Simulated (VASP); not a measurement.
Tl:

```
Tl
1.0
     3.45600    0.00000    0.00000
    -1.72800    2.99300    0.00000
     0.00000    0.00000    5.52500
Tl
2
Direct
  0.33333 0.66667 0.25000
  0.66667 0.33333 0.75000
```

* Program: VASP 6.6.1
* Task: relaxation of cell and atoms
* Functional: PBE
* Potentials or basis: VASP PAW PBE potentials, release 64 (Tl_d)
* Cutoff: 600 eV
* k mesh: 8 × 8 × 5
* Occupations: fermi-dirac, width 0.1 eV
* Spin: no spin polarisation

At the start: pressure 3.5 GPa; volume 28.57 Å³/atom.

Where does the relaxation end?

Over 6 steps the energy falls by 30.9 meV/atom and the volume is 31.47 Å³/atom (+10.1 %); space group P6_3/mmc (No. 194, to 0.05 Å).

The path:
```tsv
step	energy change (eV)	largest force (eV/Å)	pressure (GPa)	volume (Å³)
1	0.0000	0.0000	3.46	57.15
2	-0.0602	0.0000	0.29	62.41
3	-0.0610	0.0000	-0.07	63.22
4	-0.0610	0.0000	-0.02	63.10
5	-0.0614	0.0000	0.00	63.04
6	-0.0619	0.0000	0.02	62.94
```

Final structure:
```cif
data_structure
_symmetry_space_group_name_H-M 'P 1'
_symmetry_Int_Tables_number 1
_cell_length_a 3.5377
_cell_length_b 3.5377
_cell_length_c 5.8072
_cell_angle_alpha 90.000
_cell_angle_beta 90.000
_cell_angle_gamma 120.000
_cell_volume 62.94
loop_
_atom_site_label
_atom_site_type_symbol
_atom_site_fract_x
_atom_site_fract_y
_atom_site_fract_z
_atom_site_occupancy
Tl1 Tl 0.33333 0.66667 0.25000 1
Tl2 Tl 0.66667 0.33333 0.75000 1
```

Caveat: the volume moved by +10 % from the deposited cell, more than functionals usually miss.

The PBE cell relaxation behind this (2 atoms in its input) took 86 s of wall time on one MPI rank of Intel Xeon Platinum 8488C (Sapphire Rapids). The command was `mpirun -np 1 vasp_std > vasp.out`. The host was shared, so the time is rough.
